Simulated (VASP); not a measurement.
Crystal: NbH.

```xyz
6
Lattice="4.1436 0.0000 0.0000 -2.0718 3.5885 0.0000 0.0000 0.0000 5.1767" Properties=species:S:1:pos:R:3 pbc="T T T"
Nb    0.5430    0.9851    3.4511
Nb   -1.4902    2.6257    3.4511
Nb    0.9472    3.5662    3.4511
H     0.6698    1.7943    4.7193
H    -0.8528    2.1113    4.7193
H     0.1831    3.2714    4.7193
```

The cell was built from a structure type or drawn by symmetry, and may not be a known phase.

* Program: VASP 6.6.1
* Task: relaxation of cell and atoms
* Functional: PBE
* Potentials or basis: VASP PAW PBE potentials, release 64 (Nb_sv, H)
* Cutoff: 600 eV
* k mesh: 6 × 6 × 4
* Occupations: gaussian, width 0.1 eV
* Spin: no spin polarisation

At the start: pressure 98.1 GPa; volume 12.83 Å³/atom.

How do energy, volume and symmetry change on relaxing?

Over 60 steps the energy falls by 3025.5 meV/atom and the volume is 10.63 Å³/atom (-17.2 %); space group P3 (No. 143, to 0.1 Å) before, P-6m2 (No. 187, to 0.1 Å).

Step by step:
```tsv
step	energy change (eV)	largest force (eV/Å)	pressure (GPa)	volume (Å³)
1	0.0000	19.7809	98.15	76.98
3	-8.7377	1.4416	-9.74	177.79
5	-11.6426	1.6922	1.66	123.71
7	-11.9722	1.0758	-4.91	128.19
9	-12.3133	0.8765	-3.09	122.43
11	-11.9115	5.1832	7.39	98.32
13	-13.1941	1.0866	-1.60	105.25
15	-13.2533	1.2168	4.97	97.71
17	-13.4542	0.6675	0.15	101.10
19	-14.7006	1.5741	-4.83	86.58
21	-15.1642	2.1620	-3.29	81.31
23	-16.3429	2.1736	10.85	66.69
25	-16.4354	2.2029	7.29	68.20
27	-16.4785	1.8602	7.37	67.80
29	-16.6303	1.6156	4.18	68.66
31	-16.9506	0.9234	-7.43	72.60
33	-17.3343	0.9639	-5.21	69.45
35	-17.1703	1.3023	28.19	56.32
37	-17.8271	0.8540	7.95	61.60
39	-17.9587	0.4451	5.35	62.13
41	-18.0243	0.2741	-1.26	64.55
43	-18.0574	0.2672	0.68	63.80
45	-18.0697	0.2516	0.81	63.76
47	-18.0911	0.3189	-1.20	64.51
49	-18.1377	0.1384	0.11	63.74
51	-18.1447	0.0931	0.96	63.37
53	-18.1475	0.0765	-0.61	63.96
55	-18.1490	0.0712	-0.15	63.77
57	-18.1520	0.0356	0.64	63.46
59	-18.1530	0.0257	-0.48	63.89
60	-18.1532	0.0269	-0.13	63.75
```

Final structure:
```
Nb H
1.0
     5.09113    0.00000    0.00000
    -2.54556    4.40905    0.00000
     0.00000    0.00000    2.84013
Nb H
3 3
Direct
  0.33331 0.33315 0.53801
  0.99985 0.66669 0.53801
  0.66685 0.00015 0.53801
  0.66323 0.66665 0.04030
  0.00342 0.33677 0.04030
  0.33335 0.99658 0.04030
```

Caveat: the volume moved by over 15 % at a fixed basis, so the end points are rough.

Run time: the PBE cell relaxation behind this (6 atoms in its input) took 62 min of wall time on one MPI rank of Intel Xeon Platinum 8259CL (Skylake/Cascade Lake). Command: `mpirun -np 1 vasp_std > vasp.out`. The host was shared with other jobs, which can slow a run.
